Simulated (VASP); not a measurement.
## PbS: single point with PBE

PbS:

```
Pb S
1.0
     0.00000    2.97057    2.97057
     2.97057    0.00000    2.97057
     2.97057    2.97057    0.00000
Pb S
1 1
Cartesian
  0.0000 0.0000 0.0000
  2.9706 2.9706 2.9706
```

* Program: VASP 6.6.1
* Task: single point
* Functional: PBE
* Potentials or basis: VASP PAW PBE potentials, release 64 (Pb_d, S)
* Cutoff: 500 eV
* k mesh: 8 × 8 × 8
* Occupations: gaussian, width 0.01 eV
* Spin: no spin polarisation

```yaml
Pressure: 1.8 GPa
Band_gap_on_the_k_mesh: 0.38 eV
```

Levels at points of the mesh, in eV from the valence-band top:
```csv
k point,band 6,band 7,band 8,band 9,band 10,band 11,band 12,band 13,band 14,band 15
"(0.00, 0.00, 0.00)",-13.55,-6.04,-2.14,-2.14,-2.14,5.20,5.20,5.20,6.75,6.75
"(0.50, 0.00, 0.00)",-12.32,-8.81,-1.76,-1.76,0.00,0.38,1.98,1.98,8.66,10.14
"(0.50, 0.50, 0.00)",-11.90,-7.19,-5.15,-3.41,-3.41,3.89,5.57,5.67,5.67,11.17
```

Wall time 23 s on 1 thread of AMD EPYC 7R43 64-Core Processor (Zen 3) (shared host), peak memory 0.15 GiB.

Caveat: spin-orbit coupling is left out, which moves the levels of the heavy elements. A k mesh can miss the band edges.
